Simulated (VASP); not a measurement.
Here is a VASP 6.6.1 calculation.

The input INCAR:

```
SYSTEM = C6F
  PREC = Accurate
  ENCUT = 520
  EDIFF = 1E-7
  ISMEAR = 0
  SIGMA = 0.05
  LREAL = .False.
  LASPH = .True.
  NELM = 150
  ALGO = Normal
  ISIF = 2
  LWAVE = .False.
  LCHARG = .False.
  ISPIN = 2
  MAGMOM = 0 0 0 0 0 0 1
  LORBIT = 11
  LDIPOL = .True.
  IDIPOL = 3
  DIPOL = 0.5 0.5 0.507
  GGA = PE
  IVDW = 12
  NBANDS = 28
```

The input KPOINTS:

```
Automatic mesh
0
Gamma
  12 12 1
  0 0 0
```

File POSCAR:

```
C6F
1.0
    2.4649373947      0.0000000000      0.0000000000
    1.2324826697      2.1346903356      0.0000000000
    0.0000000000      0.0000000000     25.7486608086
C F
6 1
Direct
    0.1656238016      0.1656238016      0.3301142558
    0.4989565373      0.4989565373      0.3301441471
    0.4979139711      0.4979139711      0.4611480831
    0.8312467067      0.8312467067      0.4611779744
    0.8302041406      0.8302041406      0.5921819104
    0.1635368762      0.1635368762      0.5922118017
    0.1635368762      0.1635368762      0.7785530693
```

Potentials or basis: VASP PAW PBE potentials, release 64 (C, F).

The run is started by

```sh
$ cat potpaw_PBE.64/C/POTCAR potpaw_PBE.64/F/POTCAR > POTCAR
$ mpirun -np 1 vasp_std > vasp.out
```

Problem. What does it give for the net moment?

Solution. 0.95 μB per cell.

Problem. Predict the dispersion energy per atom.

Solution. -0.117 eV.

Forces on the atoms (eV/Å):
```
C    0.000  0.000 -0.002
C    0.000  0.000  0.001
C    0.000  0.000 -0.015
C   -0.001  0.000  0.005
C    0.000  0.000  0.044
C    0.000  0.000  0.014
F    0.001  0.000 -0.048
```

Cost: the PBE+D3(BJ) single point behind this (7 atoms in its input) needed 7.7 min on one MPI rank of Intel Xeon Platinum 8488C (Sapphire Rapids). The host was shared, so the time is rough.
